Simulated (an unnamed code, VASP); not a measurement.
Si in VASP and in the unnamed code

INCAR

```
SYSTEM = Si
ALGO = Fast ; EDIFF = 1E-6
ENCUT = 520 ; GGA = CA
ISIF = 2 ; ISMEAR = 0
LASPH = .TRUE. ; LCHARG = .TRUE.
LELF = .TRUE. ; LREAL = .FALSE.
LVHAR = .TRUE. ; LWAVE = .FALSE.
NBANDS = 26 ; NELM = 60
PREC = Accurate ; SIGMA = 0.15
```

KPOINTS

```
k-points
0
G
  8 8 8
  0 0 0
```

File POSCAR:

```
Si
1.0
   -3.1851837070      3.1851837070      3.2344391252
    3.1851837070     -3.1851837070      3.2344391252
    3.1851837070      3.1851837070     -3.2344391252
Si
8
Direct
    0.2044837085      0.2044837085      0.2044837085
    0.5000000000      0.0000000000      0.2955162915
    0.2955162915      0.5000000000      0.0000000000
    0.0000000000      0.2955162915      0.5000000000
    0.7955162915      0.7955162915      0.7955162915
    0.5000000000      0.0000000000      0.7044837085
    0.7044837085      0.5000000000      0.0000000000
    0.0000000000      0.7044837085      0.5000000000
```

Input for the unnamed code:

```yaml
crystal:
  lattice:
    - [-3.185183707, 3.185183707, 3.2344391252]
    - [3.185183707, -3.185183707, 3.2344391252]
    - [3.185183707, 3.185183707, -3.2344391252]
  atoms:
    - { symbol: Si, position: [0.2044837085, 0.2044837085, 0.2044837085] }
    - { symbol: Si, position: [0.5, 0.0, 0.2955162915] }
    - { symbol: Si, position: [0.2955162915, 0.5, 0.0] }
    - { symbol: Si, position: [0.0, 0.2955162915, 0.5] }
    - { symbol: Si, position: [0.7955162915, 0.7955162915, 0.7955162915] }
    - { symbol: Si, position: [0.5, 0.0, 0.7044837085] }
    - { symbol: Si, position: [0.7044837085, 0.5, 0.0] }
    - { symbol: Si, position: [0.0, 0.7044837085, 0.5] }
basis:
  ecutwfc: 420
kpoints:
  mp_grid: { grid: [8, 8, 8] }
hamiltonian:
  xc: lda
scf:
  occupations: { method: gaussian, width: 0.15 }
output:
  forces: true
  stress: true
  eigenvalues: true
```

Change from the starting cell: strain -0.030 along x and y, -0.015 along z, atoms carried along.

Alike in both runs: task single point; functional LDA; k mesh 8 × 8 × 8; occupations gaussian, width 0.15 eV; no spin polarisation.

|  | VASP | unnamed code |
| --- | --- | --- |
| version | VASP 6.6.1 | unnamed code |
| potentials or method | VASP PAW LDA potentials, release 64 (Si) | scalar-relativistic, plane waves, PAW |
| plane-wave cutoff (eV) | 520 | 420 |
| valence electrons in the cell | 32 | 32 |

```tsv
	VASP	unnamed code	unnamed code less VASP
gap on the k mesh at the Fermi level (eV)	none	none	-
pressure (GPa)	9.5	9.4	-0.07
traceless stress, the component that is largest in VASP (GPa)	-1.77	-1.76	+0.005
rms of the force components (eV/Å)	0.239	0.234	-0.0046
```

LDA's correlation is that of Perdew and Zunger in VASP and of Perdew and Wang (1992) in the unnamed code. Atom by atom the forces differ by 0.005 eV/Å (rms over components). A gap of «none» marks a metal or a gap that the smearing closes.

How long it took:

- unnamed code: 22 s of wall time on 2 threads of an AMD EPYC (Zen 3), started by `dft run input.yaml --threads 2 --pin off --max-ram 5120MiB --backend cpu --events-out ev --progress --plain --runs-dir out`.

Each run was timed once on a host shared with other jobs, which can slow it. A run may also have computed things that aren't shown. The unnamed code was a development build.
